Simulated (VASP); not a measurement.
Set up this calculation in VASP 6.6.1, as the native input.

```yaml
Task: single point
Functional: PBE
Potentials_or_basis: VASP PAW PBE potentials, release 64 (B, Bi_d)
Cutoff: 500 eV
k_mesh: 16 × 16 × 16
Occupations: fermi-dirac, width 0.1 eV
Spin: no spin polarisation
Dipole_correction: no
Further_INCAR_settings: ALGO = Normal; EDIFF = 1e-06; NBANDS = 16
```

The structure of BiB (rocksalt type) lies in POSCAR:

```
BiB
1.0
    0.0000000000      2.2936241475      2.2936241475
    2.2936241475      0.0000000000      2.2936241475
    2.2936241475      2.2936241475      0.0000000000
B Bi
1 1
Direct
    0.0000000000      0.0000000000      0.0000000000
    0.5000000000      0.5000000000      0.5000000000
```

These files were run (other wordings do the same):

INCAR

```
SYSTEM = BiB
PREC = Accurate ; ENCUT = 500
EDIFF = 1E-6 ; ISMEAR = -1
SIGMA = 0.1 ; LREAL = .FALSE.
LASPH = .TRUE. ; NELM = 120
ALGO = Normal ; ISIF = 2
LWAVE = .FALSE. ; LCHARG = .FALSE.
GGA = PE ; NBANDS = 16
GGA_COMPAT = .FALSE.
```

KPOINTS

```
regular mesh
0
G
  16 16 16
  0 0 0
```

Potentials or basis: VASP PAW PBE potentials, release 64 (B, Bi_d).

Command:

```sh
$ cat potpaw_PBE.64/B/POTCAR potpaw_PBE.64/Bi_d/POTCAR > POTCAR
$ mpirun -np 1 vasp_std > vasp.out
```

Results of the run:

```
Pressure               : 88.0 GPa
Band gap on the k mesh : zero (bands 9 and 10 overlap by 3.86 eV)
```

Caveat: the cell stands under pressure; spin-orbit coupling is left out, which moves the levels of the heavy elements.

Run time: 25 s on 1 thread of Intel(R) Xeon(R) Processor (Emerald Rapids), with other jobs on the host, peak memory 0.18 GiB.
